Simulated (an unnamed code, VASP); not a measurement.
**La2O in VASP and in the unnamed code**

```
La O
1.0
     3.83894    0.00126   -0.00203
    -1.91839    3.32210   -0.00269
    -0.01180   -0.02347   18.92812
La O
6 3
Direct
  0.33520 0.66862 0.07923
  0.67051 0.33759 0.25190
  0.66741 0.33373 0.92076
  0.33219 0.66514 0.74808
  0.32862 0.66233 0.42479
  0.66227 0.32922 0.57530
  0.66922 0.33592 0.12977
  0.33328 0.66631 0.87018
  0.00131 0.00115 0.99999
```

Change from the starting cell: cell x1, atoms moved at random (sigma 0.1 Å) and cell strained at random (1.5 %), then relaxed without symmetry.

Alike in both runs: functional PBE; k mesh 6 × 6 × 1; occupations gaussian, width 0.2 eV; no spin polarisation.

The unnamed code relaxed the structure, and its values are those at the end. VASP's run is a single point on that final structure, the one shown.

|  | VASP | unnamed code |
| --- | --- | --- |
| version | VASP 6.6.1 | unnamed code |
| potentials or method | VASP PAW PBE potentials, release 64 (La, O) | scalar-relativistic, plane waves, PAW |
| plane-wave cutoff (eV) | 520 | 420 |
| valence electrons in the cell | 84 | 84 |

The unnamed code gave:

| Item | Value |
| --- | --- |
| gap on the k mesh at the Fermi level (eV) | none |
| pressure (GPa) | 0.1 |
| rms of the force components (eV/Å) | 0.003 |

Question: Which values does VASP return?

Answer: gap on the k mesh at the Fermi level (eV): none; pressure (GPa): 0.0; rms of the force components (eV/Å): 0.006.

A gap of «none» marks a metal or a gap that the smearing closes. The functional is the same, so the differences come from potentials, cutoffs and numerics.

Spin-orbit coupling is off throughout.

How long it took:

- unnamed code: 105 s of wall time on 1 thread of an Intel Xeon 6975P-C (Granite Rapids), started by `dft run input.yaml --threads 1 --pin off --max-ram 2560MiB --backend cpu --events-out ev --progress --plain --runs-dir out`.

Each time is that of a single run on a shared host, so it is rough. The unnamed code's time covers its whole relaxation, of 6 steps. The unnamed code was a development build. These times show the scale of the cost.
